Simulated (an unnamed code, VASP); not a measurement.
One calculation of Sn, two programs

```
Sn
1.0
    -1.92307    1.92307    1.89465
     1.92307   -1.92307    1.89465
     1.92307    1.92307   -1.89465
Sn
1
Direct
  0.00000 0.00000 0.00000
```

Change from the starting cell: strain +0.015 along x and y, +0.000 along z, atoms carried along.

Alike in both runs: task single point; functional r2SCAN; k mesh 18 × 18 × 18; occupations gaussian, width 0.15 eV; no spin polarisation.

|  | VASP | unnamed code |
| --- | --- | --- |
| version | VASP 6.6.1 | unnamed code |
| potentials or method | VASP PAW PBE potentials, release 64 (Sn_d) | scalar-relativistic, plane waves, PAW |
| plane-wave cutoff (eV) | 520 | 500 |
| valence electrons in the cell | 14 | 14 |

|  | VASP | unnamed code | unnamed code less VASP |
| --- | --- | --- | --- |
| gap on the k mesh at the Fermi level (eV) | none | none | - |
| pressure (GPa) | -1.8 | -1.8 | +0.01 |
| traceless stress, the component that is largest in VASP (GPa) | -0.39 | -0.39 | -0.002 |

VASP's potentials were made for PBE, not for r2SCAN. A gap of «none» marks a metal or a gap that the smearing closes.

Run times:

|  | VASP | unnamed code |
| --- | --- | --- |
| wall time | not given | 21 s |
| run on | 1 core | 1 thread |
| processor | Intel Xeon 6975P-C (Granite Rapids) | AMD EPYC (Zen 3) |
| launch command | `mpirun -np 1 vasp_std > vasp.out` | `dft run input.yaml --threads 1 --pin off --max-ram 2560MiB --backend cpu --events-out ev --progress --plain --runs-dir out` |

Each time is that of a single run on a host shared with other jobs, which can slow it. A time includes anything else that the run computed. The unnamed code was a development build.
